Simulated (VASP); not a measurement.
## Sc2NF2: single point with PBE+D3(BJ)

The system is Sc2NF2, a slab with vacuum.

```
Sc N F
1.0
     3.10984    0.00000    0.00000
    -1.55492    2.69320    0.00000
     0.00000    0.00000   34.00000
Sc N F
2 1 2
Direct
  0.33333 0.66667 0.53748
  0.66667 0.33333 0.46252
  0.00000 0.00000 0.50000
  0.00000 0.00000 0.57540
  0.00000 0.00000 0.42460
```

| Property | Result |
| --- | --- |
| Program | VASP 6.6.1 |
| Task | single point |
| Functional | PBE |
| Dispersion | D3(BJ) |
| Potentials or basis | VASP PAW PBE potentials, release 64 (Sc_sv, N, F) |
| Cutoff | 520 eV |
| k mesh | 15 × 15 × 1 |
| Occupations | gaussian, width 0.1 eV |
| Spin | no spin polarisation |
| Dipole correction | yes |
| k mesh for the DOS | 23 × 23 × 1 |
| Occupations for the DOS | tetrahedron |
| Further INCAR settings | ALGO = Normal; EDIFF = 1e-06 |

| Property | Result |
| --- | --- |
| Valence electrons inside the program's atomic spheres | Sc 9.58; N 3.73; F 6.09 |
| Dispersion energy per atom | -0.188 eV |

Levels at points of the mesh, in eV from the Fermi level:
| k point | band 18 | band 19 | band 20 | band 21 | band 22 | band 23 |
| --- | --- | --- | --- | --- | --- | --- |
| (0.00, 0.00, 0.00) | -3.44 | -3.04 | -3.04 | 1.26 | 1.94 | 1.94 |

Wall time 6.4 min on 1 thread of AMD EPYC 9R45 96-Core Processor (Zen 5), on a shared host, peak memory 0.58 GiB.

Caveat: an odd number of electrons without spin polarisation forces a metal; a magnetic or distorted state may lie lower.
